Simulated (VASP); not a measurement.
# KCl (P6_3/mmc) in VASP: notebook

The runs below take KCl through single point, with HSE06, PBE-based global hybrid with 15 % exact exchange.

All numbers are computed with VASP 6.6.1; they aren't measurements. Logs are shortened: lines on timing, memory, paths and dates and some standing lists are left out, and cuts for length are marked.

### 1 The cell of the first run

The structure is hexagonal, space group P6_3/mmc (No. 194). Conventional cell: a = 5.344 Å, b = 5.344 Å, c = 6.239 Å, α = 90.00°, β = 90.00°, γ = 120.00°. K (site symmetry -6m2) has 5 Cl at 3.09 to 3.12 Å within 4.1 Å. Within 4.1 Å of Cl (site symmetry -6m2) lie 5 K at 3.09 to 3.12 Å.

### 2 Single point, HSE06

POSCAR reads:

```
KCl
1.0
    5.3436721751      0.0000000000      0.0000000000
   -2.6718360875      4.6277558531      0.0000000000
    0.0000000000      0.0000000000      6.2390534000
K Cl
2 2
Direct
    0.3333333333      0.6666666667      0.2500000000
    0.6666666667      0.3333333333      0.7500000000
    0.6666666667      0.3333333333      0.2500000000
    0.3333333333      0.6666666667      0.7500000000
```

INCAR.step1 reads:

```
SYSTEM = KCl
ALGO     = Normal         ! electronic algorithm
EDIFF    = 1E-5           ! SCF threshold, eV
ENCUT    = 520            ! plane-wave cutoff, eV
GGA      = PE             ! functional
ISIF     = 2              ! what is computed and relaxed
ISMEAR   = 0              ! smearing method
KPAR     = 2            
LASPH    = .TRUE.         ! aspherical terms in the spheres
LCHARG   = .FALSE.        ! write CHGCAR
LREAL    = .FALSE.        ! projectors in reciprocal space
LWAVE    = .TRUE.         ! write WAVECAR
NBANDS   = 24             ! bands
NELM     = 100            ! most SCF steps
PREC     = Accurate       ! precision mode
SIGMA    = 0.01           ! smearing width, eV
```

INCAR.step2 reads:

```
SYSTEM = KCl
ALGO     = Normal         ! electronic algorithm
EDIFF    = 1E-6           ! SCF threshold, eV
ENCUT    = 520            ! plane-wave cutoff, eV
GGA      = PE             ! functional
HFSCREEN = 0.2079         ! screening, 1/A
ISIF     = 2              ! what is computed and relaxed
ISMEAR   = 0              ! smearing method
ISTART   = 1            
KPAR     = 2            
LASPH    = .TRUE.         ! aspherical terms in the spheres
LCHARG   = .FALSE.        ! write CHGCAR
LHFCALC  = .TRUE.         ! exact exchange
LREAL    = .FALSE.        ! projectors in reciprocal space
LWAVE    = .FALSE.        ! write WAVECAR
NBANDS   = 24             ! bands
NELM     = 100            ! most SCF steps
PREC     = Accurate       ! precision mode
PRECFOCK = Normal       
SIGMA    = 0.01           ! smearing width, eV
```

KPOINTS reads:

```
k-points
0
G
  6 6 2
  0 0 0
```

Potentials or basis: VASP PAW PBE potentials, release 64 (K_sv, Cl).

Launch:

```bash
$ cat potpaw_PBE.64/K_sv/POTCAR potpaw_PBE.64/Cl/POTCAR > POTCAR
$ cp INCAR.step1 INCAR
$ mpirun -np 2 vasp_std > vasp.out
$ cp INCAR.step2 INCAR
$ mpirun -np 2 vasp_std > vasp.out
```

OUTCAR:

```text
SYSTEM = KCl
   EDIFF = 1E-6
   ENCUT = 520
   GGA = PE
   HFSCREEN = 0.2079
   ISIF = 2
   ISMEAR = 0
   ISTART = 1
   LASPH = .TRUE.
   LHFCALC = .TRUE.
   LREAL = .FALSE.
   NELM = 100
   PREC = Accurate
   PRECFOCK = Normal

 ion  position               nearest neighbor table
   1  0.333  0.667  0.250-   3 3.09   3 3.09   3 3.09   4 3.12   4 3.12
   2  0.667  0.333  0.750-   4 3.09   4 3.09   4 3.09   3 3.12   3 3.12
   3  0.667  0.333  0.250-   1 3.09   1 3.09   1 3.09   2 3.12   2 3.12
   4  0.333  0.667  0.750-   2 3.09   2 3.09   2 3.09   1 3.12   1 3.12

  LATTYP: Found a hexagonal cell.
 ALAT       =     5.3436721751
 C/A-ratio  =     1.1675591607

  Lattice vectors:

 A1 = (   5.3436721751,   0.0000000000,   0.0000000000)
 A2 = (  -2.6718360875,   4.6277558531,   0.0000000000)
 A3 = (   0.0000000000,   0.0000000000,   6.2390534000)

Analysis of symmetry for initial positions (statically):
=====================================================================
 Subroutine PRICEL returns:
 Original cell was already a primitive cell.

 Routine SETGRP: Setting up the symmetry group for a
 hexagonal supercell.

 Subroutine GETGRP returns: Found 24 space group operations
 (whereof 12 operations were pure point group operations)
 out of a pool of 24 trial point group operations.

The static configuration has the point symmetry D_3d.
 The point group associated with its full space group is D_6h.

Analysis of symmetry for dynamics (positions and initial velocities):
=====================================================================
 Subroutine PRICEL returns:
 Original cell was already a primitive cell.

 Routine SETGRP: Setting up the symmetry group for a
 hexagonal supercell.

 Subroutine GETGRP returns: Found 24 space group operations
 (whereof 12 operations were pure point group operations)
 out of a pool of 24 trial point group operations.

The dynamic configuration has the point symmetry D_3d.
 The point group associated with its full space group is D_6h.

 Subroutine INISYM returns: Found 24 space group operations
 (whereof 12 operations are pure point group operations),
 and found     1 'primitive' translations

----------------------------------------------------------------------------------------

                                     Primitive cell

  volume of cell :     154.2869

  direct lattice vectors                    reciprocal lattice vectors
     5.343672175  0.000000000  0.000000000     0.187137228  0.108043729  0.000000000
    -2.671836088  4.627755853  0.000000000     0.000000000  0.216087458  0.000000000
     0.000000000  0.000000000  6.239053400     0.000000000  0.000000000  0.160280725

  length of vectors
     5.343672175  5.343672175  6.239053400     0.216087458  0.216087458  0.160280725

  position of ions in fractional coordinates (direct lattice)
     0.333333333  0.666666667  0.250000000
     0.666666667  0.333333333  0.750000000
     0.666666667  0.333333333  0.250000000
     0.333333333  0.666666667  0.750000000

  ion indices of the primitive-cell ions
   primitive index   ion index
                 1           1
                 2           2
                 3           3
                 4           4

----------------------------------------------------------------------------------------

 KPOINTS: k-points

Automatic generation of k-mesh.
 Grid dimensions read from file:
 generate k-points for:    6    6    2

 Generating k-lattice:

  Cartesian coordinates                     Fractional coordinates (reciprocal lattice)
     0.031189538  0.018007288  0.000000000     0.166666667  0.000000000  0.000000000
     0.000000000  0.036014576  0.000000000     0.000000000  0.166666667  0.000000000
     0.000000000  0.000000000  0.080140362     0.000000000  0.000000000  0.500000000

  Length of vectors
     0.036014576  0.036014576  0.080140362

  Shift w.r.t. Gamma in fractional coordinates (k-lattice)
     0.000000000  0.000000000  0.000000000

 Subroutine IBZKPT returns following result:
 ===========================================

 Found     14 irreducible k-points:

 Following reciprocal coordinates:
            Coordinates               Weight
  0.000000  0.000000  0.000000      1.000000
  0.166667  0.000000  0.000000      6.000000
  0.333333  0.000000  0.000000      6.000000
  0.500000  0.000000  0.000000      3.000000
  0.166667  0.166667  0.000000      6.000000
  0.333333  0.166667  0.000000     12.000000
  0.333333  0.333333  0.000000      2.000000
  0.000000  0.000000  0.500000      1.000000
  0.166667  0.000000  0.500000      6.000000
  0.333333  0.000000  0.500000      6.000000
  0.500000  0.000000  0.500000      3.000000
  0.166667  0.166667  0.500000      6.000000
  0.333333  0.166667  0.500000     12.000000
  0.333333  0.333333  0.500000      2.000000
   k-points           NKPTS =     14   k-points in BZ     NKDIM =     72   number of bands    NBANDS=     24
   number of dos      NEDOS =    301   number of ions     NIONS =      4
   total plane-waves  NPLWV =  76800
   dimension x,y,z NGX =    40 NGY =   40 NGZ =   48
   dimension x,y,z NGXF=    80 NGYF=   80 NGZF=   96
   ions per type =               2   2
   NGX,Y,Z   is equivalent  to a cutoff of  12.44, 12.44, 12.79 a.u.
   NGXF,Y,Z  is equivalent  to a cutoff of  24.89, 24.89, 25.58 a.u.
 SYSTEM =  KCl
   PREC   = accura    normal or accurate (medium, high low for compatibility)
   ISTART =      1    job   : 0-new  1-cont  2-samecut
   ICHARG =      0    charge: 1-file 2-atom 10-const
   ISPIN  =      1    spin polarized calculation?
   LNONCOLLINEAR =      F non collinear calculations
   LSORBIT =      F    spin-orbit coupling
   LASPH  =      T    aspherical Exc in radial PAW
   ENCUT  =  520.0 eV  38.22 Ry    6.18 a.u.   9.94  9.94 11.60*2*pi/ulx,y,z
   NELM   =    100;   NELMIN=  2; NELMDL=  0     # of ELM steps
   EDIFF  = 0.1E-05   stopping-criterion for ELM
   LREAL  =      F    real-space projection
   EDIFFG = 0.1E-04   stopping-criterion for IOM
   NSW    =      0    number of steps for IOM
   IBRION =     -1    ionic relax: 0-MD 1-quasi-New 2-CG
   NFREE  =      0    steps in history (QN), initial steepest desc. (CG)
   ISIF   =      2    stress and relaxation
   ISYM   =      3    0-nonsym 1-usesym 2-fastsym
   POTIM  = 0.5000    time-step for ionic-motion
   TEBEG  =    0.0;   TEEND  =   0.0 temperature during run
   PSTRESS=    0.0 pullay stress
   NELECT =      32.0000    total number of electrons
   NUPDOWN=      -1.0000    fix difference up-down
   EMIN   =  10.00;   EMAX   =-10.00  energy-range for DOS
   EFERMI =   0.00;   METHOD = LEGACY
   ISMEAR =     0;   SIGMA  =   0.01  broadening in eV -4-tet -1-fermi 0-gaus
   EFERMI_NEDOS =   21; number of points for ismear=-14 and -15
   IALGO  =     38    algorithm
   IMIX   =      1    mixing-type and parameters
     AMIX     =   0.40;   BMIX     =  1.00
     AMIX_MAG =   1.60;   BMIX_MAG =  1.00
  volume/ion in A,a.u.               =      38.57       260.29
  Fermi-wavevector in a.u.,A,eV,Ry     =   0.969055  1.831249 12.776795  0.939068
  Thomas-Fermi vector in A             =   2.099076
   LORBIT       =      0    0 simple, 1 ext, 2 COOP (PROOUT), +10 PAW based schemes
   GGA     = PE    functional components
   LHFCALC =     T    Hartree Fock is set to
   PRECFOCK=normal    Normal, Fast or Accurate (Low or Medium for compatibility)
   ENCUT4O =  -1.0   cutoff for four orbital integrals eV
   NKREDX  =     1    reduce k-point grid by
   NKREDY  =     1    reduce k-point grid by
   NKREDZ  =     1    reduce k-point grid by
   AEXX    =    0.2500 exact exchange contribution
   HFSCREEN=    0.2079 screening length (either q_TF or 0.3 A-1)
   HFSCREENC=   0.2079 screening length for correlation (either q_TF or 0.3 A-1)
   ENCUTFOCK=  -1.0 apply spherical cutoff to Coloumb kernel
   IVDW    =     0    specifies the selected vdW correction
   LEPSILON=     F    determine dielectric tensor
   LRPA    =     F    only Hartree local field effects (RPA)
 non-spin polarized calculation
 Gauss-broadening in eV      SIGMA  =   0.01
  energy-cutoff  :      520.00
  volume of cell :      154.29
 maximum number of plane-waves:      4176
 NGX is ok and might be reduce to    40

 number of electron      32.0000001 magnetization

 Free energy of the ion-electron system (eV)
  ---------------------------------------------------
  ext. energy  EPLUGINS =         0.00000000
  ---------------------------------------------------
  free energy    TOTEN  =       -15.55035381 eV

  energy without entropy =      -15.55035381  energy(sigma->0) =      -15.55035381

 E-fermi :  -3.4646     XC(G=0):  -5.4837

 val. band max:       -3.6125150160   @ k =   0.0000   0.0000   0.0000
 cond. band min:       2.4020105107   @ k =   0.0000   0.0000   0.0000
 fundamental gap:      6.0145255267
 Fermi energy:        -3.4646428996

 k-point     1 :       0.0000    0.0000    0.0000
  band No.  band energies     occupation
      1     -33.0146      2.00000
      2     -33.0017      2.00000
      3     -16.8127      2.00000
      4     -16.7179      2.00000
      5     -15.2460      2.00000
      6     -15.2023      2.00000
[... 16 lines left out ...]
     23       7.0252      0.00000
     24       7.1570      0.00000

 k-point     2 :       0.1667    0.0000    0.0000
  band No.  band energies     occupation
      1     -33.0136      2.00000
      2     -33.0022      2.00000
      3     -16.8387      2.00000
      4     -16.7583      2.00000
      5     -15.2378      2.00000
      6     -15.2069      2.00000
[... 16 lines left out ...]
     23       6.9510      0.00000
     24       7.3373      0.00000

 k-point     3 :       0.3333    0.0000    0.0000
  band No.  band energies     occupation
      1     -33.0112      2.00000
      2     -33.0037      2.00000
      3     -16.8844      2.00000
      4     -16.8359      2.00000
      5     -15.2172      2.00000
      6     -15.2157      2.00000
[... 16 lines left out ...]
     23       7.1509      0.00000
     24       7.2454      0.00000
[... 244 lines left out ...]
 k-point    13 :       0.3333    0.1667    0.5000
  band No.  band energies     occupation
      1     -33.0071      2.00000
      2     -33.0071      2.00000
      3     -16.9814      2.00000
      4     -16.9814      2.00000
      5     -15.1907      2.00000
      6     -15.1907      2.00000
[... 16 lines left out ...]
     23       7.2551      0.00000
     24       7.2551      0.00000

 k-point    14 :       0.3333    0.3333    0.5000
  band No.  band energies     occupation
      1     -33.0069      2.00000
      2     -33.0069      2.00000
      3     -16.9938      2.00000
      4     -16.9938      2.00000
      5     -15.1959      2.00000
      6     -15.1959      2.00000
[... 16 lines left out ...]
     23       7.1419      0.00000
     24       7.1419      0.00000

------------------------ aborting loop because EDIFF is reached ----------------------------------------

  FORCE on cell =-STRESS in cart. coord.  units (eV):
  Direction    XX          YY          ZZ          XY          YZ          ZX
  --------------------------------------------------------------------------------------
  -------------------------------------------------------------------------------------
  Total        0.2322289      0.2322289      0.4085698      0.0000000      0.0000000      0.0000000
  in kB        2.4115595      2.4115595      4.2427541      0.0000000      0.0000000      0.0000000
  external PRESSURE =       3.0219577 kB  Pullay stress =       0.0000000 kB

 VOLUME and BASIS-vectors are now :
 -----------------------------------------------------------------------------
  energy-cutoff  :      520.00
  volume of cell :      154.29
      direct lattice vectors                 reciprocal lattice vectors
     5.343672175  0.000000000  0.000000000     0.187137228  0.108043729  0.000000000
    -2.671836088  4.627755853  0.000000000     0.000000000  0.216087458  0.000000000
     0.000000000  0.000000000  6.239053400     0.000000000  0.000000000  0.160280725

 POSITION                                       TOTAL-FORCE (eV/Angst)
 -----------------------------------------------------------------------------------
     -0.00000      3.08517      1.55976        -0.000000      0.000000     -0.000000
      2.67184      1.54259      4.67929         0.000000     -0.000000      0.000000
      2.67184      1.54259      1.55976         0.000000      0.000000      0.000000
     -0.00000      3.08517      4.67929        -0.000000      0.000000      0.000000
 -----------------------------------------------------------------------------------
    total drift:                                0.000002      0.000003     -0.000000

  FREE ENERGIE OF THE ION-ELECTRON SYSTEM (eV)
  ---------------------------------------------------
  free  energy   TOTEN  =       -15.5503538080 eV

  energy  without entropy=      -15.5503538080  energy(sigma->0) =      -15.55035381
```

Wall time 47 min (2 MPI ranks of Intel Xeon Platinum 8259CL at 2.50GHz (Skylake/Cascade Lake), shared host); peak memory 0.42 GiB.

What came out:

- Free energy: -15.5504 eV
- Pressure: 0.3 GPa
- Band gap on the k mesh: 6.01 eV

Caveat: the k points lie up to 0.50 Å⁻¹ apart; the PAW data sets were made with another functional, which shifts forces and pressure a little. A k mesh can miss the band edges.

### 3 Single point, PBE-based global hybrid with 15 % exact exchange

POSCAR is that of step 2.

INCAR.step1 reads:

```
SYSTEM = KCl
PREC     = Accurate       ! precision mode
ENCUT    = 520            ! plane-wave cutoff, eV
EDIFF    = 1E-5           ! SCF threshold, eV
ISMEAR   = 0              ! smearing method
SIGMA    = 0.01           ! smearing width, eV
LREAL    = .False.        ! projectors in reciprocal space
LASPH    = .True.         ! aspherical terms in the spheres
NELM     = 80             ! most SCF steps
ALGO     = Normal         ! electronic algorithm
ISIF     = 2              ! what is computed and relaxed
LWAVE    = .True.         ! write WAVECAR
LCHARG   = .False.        ! write CHGCAR
GGA      = PE             ! functional
NBANDS   = 24             ! bands
KPAR     = 2
```

INCAR.step2 reads:

```
SYSTEM = KCl
PREC     = Accurate       ! precision mode
ENCUT    = 520            ! plane-wave cutoff, eV
EDIFF    = 1E-6           ! SCF threshold, eV
ISMEAR   = 0              ! smearing method
SIGMA    = 0.01           ! smearing width, eV
LREAL    = .False.        ! projectors in reciprocal space
LASPH    = .True.         ! aspherical terms in the spheres
NELM     = 80             ! most SCF steps
ALGO     = Normal         ! electronic algorithm
ISIF     = 2              ! what is computed and relaxed
LWAVE    = .False.        ! write WAVECAR
LCHARG   = .False.        ! write CHGCAR
GGA      = PE             ! functional
LHFCALC  = .True.         ! exact exchange
AEXX     = 0.15           ! exact-exchange fraction
PRECFOCK = Normal       
ISTART   = 1            
NBANDS   = 24             ! bands
KPAR     = 2
```

KPOINTS reads:

```
regular mesh
0
Gamma
  6 6 2
  0 0 0
```

Potentials or basis: VASP PAW PBE potentials, release 64 (K_sv, Cl).

Launch:

```bash
$ cat potpaw_PBE.64/K_sv/POTCAR potpaw_PBE.64/Cl/POTCAR > POTCAR
$ cp INCAR.step1 INCAR
$ mpirun -np 2 vasp_std > vasp.out
$ cp INCAR.step2 INCAR
$ mpirun -np 2 vasp_std > vasp.out
```

Run time: 38 min. Hardware: 2 MPI ranks of Intel Xeon Platinum 8259CL at 2.50GHz (Skylake/Cascade Lake), shared host; peak memory 0.32 GiB.

Results (log left out):

* Free energy: -15.3140 eV
* Pressure: 0.4 GPa
* Band gap on the k mesh: 5.96 eV

Stress tensor (GPa, compression positive):
```
0.29 0.00 0.00
0.00 0.29 0.00
0.00 0.00 0.51
```

Levels at points of the mesh, in eV from the valence-band top:
| k point | band 14 | band 15 | band 16 | band 17 | band 18 | band 19 |
| --- | --- | --- | --- | --- | --- | --- |
| (0.00, 0.00, 0.00) | -0.28 | -0.28 | 0.00 | 5.96 | 9.32 | 9.57 |
| (0.50, 0.00, 0.00) | -0.40 | -0.21 | -0.14 | 7.66 | 8.59 | 8.59 |
| (0.00, 0.00, 0.50) | -0.38 | -0.38 | -0.38 | 7.25 | 7.25 | 10.76 |
| (0.50, 0.00, 0.50) | -0.31 | -0.28 | -0.28 | 8.10 | 8.10 | 9.93 |

Caveat: the k points lie up to 0.50 Å⁻¹ apart; the PAW data sets were made with another functional, which shifts forces and pressure a little. A k mesh can miss the band edges.
